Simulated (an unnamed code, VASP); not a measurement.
# Re: VASP beside the unnamed code

```
CELL_PARAMETERS angstrom
2.75227 0.00000 0.00000
-1.37614 2.38354 0.00000
0.00000 0.00000 8.86892
ATOMIC_POSITIONS crystal
Re 0.00000 0.00000 0.00000
Re 0.33333 0.66667 0.25000
Re 0.00000 0.00000 0.50000
Re 0.66667 0.33333 0.75000
```

Alike in both runs: functional PBEsol; k mesh 18 × 18 × 6; occupations gaussian, width 0.1 eV; no spin polarisation.

The unnamed code relaxed the structure, and its values are those at the end. VASP's run is a single point on that final structure, the one shown.

```csv
,VASP,unnamed code
version,VASP 6.6.1,unnamed code
potentials or method,"VASP PAW PBE potentials, release 64 (Re)","scalar-relativistic, plane waves, PAW"
plane-wave cutoff (eV),600,420
valence electrons in the cell,28,60
```

```tsv
	VASP	unnamed code	unnamed code less VASP
gap on the k mesh at the Fermi level (eV)	none	none	-
pressure (GPa)	0.2	0.0	-0.18
```

VASP's potentials were made for PBE, not for PBEsol. A gap of «none» marks a metal or a gap that the smearing closes. VASP's potentials hold 28 valence electrons a cell and the unnamed code's 60, so a difference there can come from the potentials and not from the codes.

Spin-orbit coupling is off throughout.

How long it took:

|  | VASP | unnamed code |
| --- | --- | --- |
| wall time | not given | 101 s |
| run on | 1 core | 1 thread |
| processor | virtual AMD Turin | Arm Neoverse V1 |
| launch command | `mpirun -np 1 vasp_std > vasp.out` | `dft run input.yaml --threads 1 --pin off --max-ram 2560MiB --backend cpu --events-out ev --progress --plain --runs-dir out` |

Each run was timed once on a host shared with other jobs, which can slow it. The unnamed code's time covers its whole relaxation, of 6 steps. The unnamed code was a development build. These times show the scale of the cost.
